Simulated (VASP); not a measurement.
Wanted: the native input for a VASP 6.6.1 run.

| Quantity | Value |
| --- | --- |
| Task | single point |
| Functional | PBE |
| Potentials or basis | VASP PAW PBE potentials, release 64 (Mo_sv, S) |
| Cutoff | 500 eV |
| k mesh | 12 × 12 × 2 |
| Occupations | gaussian, width 0.02 eV |
| Spin | no spin polarisation |
| Dipole correction | no |
| Further INCAR settings | ALGO = Normal; EDIFF = 1e-06; NBANDS = 35 |

The structure of MoS2 lies in POSCAR:

```
MoS2
1.0
    3.1851844338      0.0000000000      0.0000000000
   -1.5925922169      2.7584506354      0.0000000000
    0.0000000000      0.0000000000     14.7637118265
Mo S
2 4
Direct
    0.3333333333      0.6666666667      0.2500000000
    0.6666666667      0.3333333333      0.7500000000
    0.3333333333      0.6666666667      0.6441612310
    0.6666666667      0.3333333333      0.1441612310
    0.3333333333      0.6666666667      0.8558387690
    0.6666666667      0.3333333333      0.3558387690
```

The input as run:

INCAR

```
SYSTEM = MoS2
PREC = Accurate
ENCUT = 500
EDIFF = 1E-6
ISMEAR = 0
SIGMA = 0.02
LREAL = .False.
LASPH = .True.
NELM = 120
ALGO = Normal
ISIF = 2
LWAVE = .False.
LCHARG = .False.
GGA = PE
NBANDS = 35
GGA_COMPAT = .False.
```

KPOINTS

```
Automatic mesh
0
Gamma
  12 12 2
  0 0 0
```

Potentials or basis: VASP PAW PBE potentials, release 64 (Mo_sv, S).

The run is started by

```console
$ cat potpaw_PBE.64/Mo_sv/POTCAR potpaw_PBE.64/S/POTCAR > POTCAR
$ mpirun -np 1 vasp_std > vasp.out
```

Results of the run:

```yaml
Pressure: -0.1 GPa
Largest_force: 0.012 eV/Å
Band_gap_on_the_k_mesh: 1.45 eV (least direct gap 1.67 eV)
```

Caveat: this functional lacks dispersion, which binds layers or chains, so the pressure and a relaxed spacing across them are unreliable.

It took 120 s on 1 thread of Intel(R) Xeon(R) Processor (Emerald Rapids), on a shared host, peak memory 0.3 GiB.
